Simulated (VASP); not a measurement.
## C: single point with PBE

Crystal: C.

```
CELL_PARAMETERS angstrom
2.44785 0.00000 0.00000
-1.22392 2.11989 0.00000
0.00000 0.00000 6.72910
ATOMIC_POSITIONS crystal
C 0.00000 0.00000 0.00000
C 0.00000 0.00000 0.50000
C 0.33333 0.66667 0.00500
C 0.66667 0.33333 0.50500
```

| Item | Value |
| --- | --- |
| Program | VASP 6.6.1 |
| Task | single point |
| Functional | PBE |
| Potentials or basis | VASP PAW PBE potentials, release 64 (C) |
| Cutoff | 600 eV |
| k mesh | 11 × 11 × 4 |
| Occupations | fermi-dirac, width 0.1 eV |
| Spin | no spin polarisation |

```json
{
  "Pressure": "7.3 GPa",
  "Largest force": "0.561 eV/Å"
}
```

Forces on the atoms (eV/Å):
```
C    0.000  0.000  0.561
C    0.000  0.000  0.561
C    0.000  0.000 -0.561
C    0.000  0.000 -0.561
```

Stress tensor (GPa, compression positive):
```
9.47 0.00 0.00
0.00 9.47 0.00
0.00 0.00 2.84
```

Run time: 26 s on 1 thread of Intel Xeon 8481C (shared host), peak memory 0.16 GiB.

Caveat: the stress differs along the axes, from 3 to 9 GPa; this functional lacks dispersion, which binds layers or chains, so the pressure and a relaxed spacing across them are unreliable.
